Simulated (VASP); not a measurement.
A run of VASP 6.6.1:

Contents of INCAR:

```
SYSTEM = RaF2
ALGO = Normal ; EDIFF = 1E-6
ENCUT = 520 ; GGA = PE
ISIF = 2 ; ISMEAR = 0
LASPH = .True. ; LCHARG = .True.
LELF = .True. ; LREAL = .False.
LVHAR = .True. ; LWAVE = .False.
NBANDS = 19 ; NELM = 100
PREC = Accurate ; SIGMA = 0.05
```

The input KPOINTS:

```
k-points
0
Gamma
  10 10 10
  0 0 0
```

The input POSCAR:

```
RaF2
1.0
    0.0000000000      3.2531383841      3.2531383841
    3.2531383841      0.0000000000      3.2531383841
    3.2531383841      3.2531383841      0.0000000000
Ra F
1 2
Direct
    0.0000000000      0.0000000000      0.0000000000
    0.2500000000      0.2500000000      0.2500000000
    0.7500000000      0.7500000000      0.7500000000
```

Potentials or basis: VASP PAW PBE potentials, release 64 (Ra_sv, F).

Command:

```console
$ cat potpaw_PBE.64/Ra_sv/POTCAR potpaw_PBE.64/F/POTCAR > POTCAR
$ mpirun -np 1 vasp_std > vasp.out
```

Hardware: 1 thread of Intel(R) Xeon(R) Platinum 8559C (Emerald Rapids) (shared host).

Task: Estimate the wall time of this run.

Result: It took 72 s on 1 thread of Intel(R) Xeon(R) Platinum 8559C (Emerald Rapids), on a shared host, peak memory 0.25 GiB. Counts: scf iterations 16, k points 47.
